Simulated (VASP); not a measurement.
**LaMnIn: relaxation of the atoms with PBE**

LaMnIn:

```
La In Mn
1.0
     4.68521    0.00000    0.00000
    -2.34260    4.05751    0.00000
     0.00000    0.00000    4.09656
La In Mn
1 1 1
Direct
  0.00000 0.00000 0.00000
  0.33333 0.66667 0.50000
  0.66667 0.33333 0.50000
```

```yaml
Program: VASP 6.6.1
Task: relaxation of the atoms
Functional: PBE
Potentials_or_basis: VASP PAW PBE potentials, release 64 (La, In_d, Mn_pv)
Cutoff: 520 eV
k_mesh: 6 × 6 × 6
Occupations: fermi-dirac, width 0.05 eV
Spin: collinear spin, ferromagnetic start
Starting_moments: "[0.0, 0.0, 4.0] μB"
Dipole_correction: no
Further_INCAR_settings: ALGO = Fast; EDIFF = 1e-06; IBRION = 2; EDIFFG = -0.01; NSW = 60
```

```json
{"Pressure after relaxing": "2.1 GPa", "Net moment": "3.26 μB per cell", "Site moments": "La -0.17; In -0.09; Mn +3.65 μB", "Valence electrons inside the program's atomic spheres": "La 8.49; In 11.61; Mn 11.47"}
```

Stress tensor (GPa, compression positive):
```
2.89 0.00 0.00
0.00 2.89 0.00
0.00 0.00 0.52
```

Final structure:
```yaml
crystal:
  lattice:
    - [4.68521, 0.00000, 0.00000]
    - [-2.34260, 4.05751, 0.00000]
    - [0.00000, 0.00000, 4.09656]
  atoms:
    - { symbol: La, position: [0.00000, 0.00000, 0.00000] }
    - { symbol: In, position: [0.33333, 0.66667, 0.50000] }
    - { symbol: Mn, position: [0.66667, 0.33333, 0.50000] }
```

Levels at points of the mesh, in eV from the Fermi level:
Spin up:
```
           k point  band 18  band 19  band 20  band 21  band 22  band 23
(0.00, 0.00, 0.00)    -2.49    -0.06    -0.06     0.57     1.50     1.80
(0.50, 0.00, 0.00)    -2.52    -2.34     0.25     0.52     1.04     1.96
(0.00, 0.00, 0.50)    -2.65    -1.91     1.32     1.32     1.72     2.03
(0.50, 0.00, 0.50)    -2.17    -1.70    -1.16    -0.63     0.36     2.03
```
Spin down:
```csv
k point,band 15,band 16,band 17,band 18,band 19,band 20
"(0.00, 0.00, 0.00)",-1.22,-1.20,0.61,0.61,0.82,0.84
"(0.50, 0.00, 0.00)",-1.19,-0.18,-0.11,0.44,0.48,0.93
"(0.00, 0.00, 0.50)",-1.25,-1.25,-0.15,-0.15,1.47,1.49
"(0.50, 0.00, 0.50)",-1.80,-1.13,0.10,0.53,0.53,0.55
```

Wall time 97 s on 2 MPI ranks on Intel(R) Xeon(R) 6975P-C (Granite Rapids) (shared host), peak memory 0.31 GiB a rank.

Caveat: spin-orbit coupling is left out, which moves the levels of the heavy elements.
